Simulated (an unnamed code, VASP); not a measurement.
## Two plane-wave programs on CoO

File INCAR:

```
PREC = Accurate
ENCUT = 700
EDIFF = 1E-7
ISMEAR = -1
SIGMA = 0.05
LREAL = False
LASPH = True
NELM = 200
ALGO = Normal
ISIF = 3
LWAVE = False
LCHARG = False
ISPIN = 2
MAGMOM = 2 0
LORBIT = 11
LMAXMIX = 4
GGA = PS
IVDW = 13
IBRION = 2
NSW = 60
EDIFFG = -0.01
GGA_COMPAT = False
NELMIN = 4
```

KPOINTS

```
regular mesh
0
Gamma
  11 11 11
```

Contents of POSCAR:

```
CoO
1.0
    0.0000000000      2.1315000000      2.1315000000
    2.1315000000      0.0000000000      2.1315000000
    2.1315000000      2.1315000000      0.0000000000
Co O
1 1
Direct
    0.0000000000      0.0000000000      0.0000000000
    0.5000000000      0.5000000000      0.5000000000
```

input.yaml

```yaml
crystal:
  lattice:
    - [0.0, 2.1315, 2.1315]
    - [2.1315, 0.0, 2.1315]
    - [2.1315, 2.1315, 0.0]
  atoms:
    - { symbol: Co, position: [0.0, 0.0, 0.0], spin: 2.0 }
    - { symbol: O, position: [0.5, 0.5, 0.5] }
hamiltonian:
  xc: pbesol
  pseudopotentials: { kind: paw }
  dispersion: d4
magnetization:
  spin_polarized: true
kpoints:
  mp_grid: { grid: [11, 11, 11] }
scf:
  occupations: { method: fermi_dirac, width: 0.05 }
output:
  forces: true
  stress: true
  eigenvalues: true
relax:
  f_tol: 0.01
  max_steps: 40
  cell: { stress_tol: 0.05 }
```

Alike in both runs: task relaxation of cell and atoms; functional PBEsol; dispersion D4; k mesh 11 × 11 × 11; occupations fermi-dirac, width 0.05 eV; collinear spin.

|  | VASP | unnamed code |
| --- | --- | --- |
| version | VASP 6.6.1 | unnamed code |
| potentials or method | VASP PAW PBE potentials, release 64 (Co_sv, O) | unnamed-code PAW |
| plane-wave cutoff (eV) | 700 | 420 |
| valence electrons in the cell | 23 | 23 |

|  | VASP | unnamed code | unnamed code less VASP |
| --- | --- | --- | --- |
| gap on the k mesh at the Fermi level, each at its own relaxed structure (eV) | none | none | - |
| net moment per atom (μB) | 1.37 | 1.38 | +0.017 |
| size of the moment on the site where the two differ most (μB) | 0.27 | 0.30 | +0.027 |
| relaxed volume (Å³/atom) | 8.93 | 8.97 | +0.043 |
| relaxed length of the cell vector where the two differ most in proportion (Å) | 2.934 | 2.939 | +0.0047 |

VASP's potentials were made for PBE, not for PBEsol. Site moments also hang on the region over which each program counts them. A gap of «none» marks a metal or a gap that the smearing closes.

Noted on the unnamed code's run: the plane-wave basis is chosen anew once the cell has moved, so the energies of steps on either side of that aren't comparable.

How long it took:

|  | VASP | unnamed code |
| --- | --- | --- |
| wall time | not given | 35 s |
| run on | 1 core | 2 threads |
| processor | Intel Xeon Platinum 8259CL (Skylake/Cascade Lake) | AMD EPYC 7571 |
| launch command | `mpirun -np 1 vasp_std > vasp.out` | `dft run input.yaml --threads 2 --pin off --max-ram 5632MiB --backend cpu --events-out ev --progress --plain --runs-dir out` |

Each run was timed once on a shared host, so it is rough. The unnamed code's time covers its whole relaxation, of 7 steps. The unnamed code was a development build. These times show the scale of the cost.
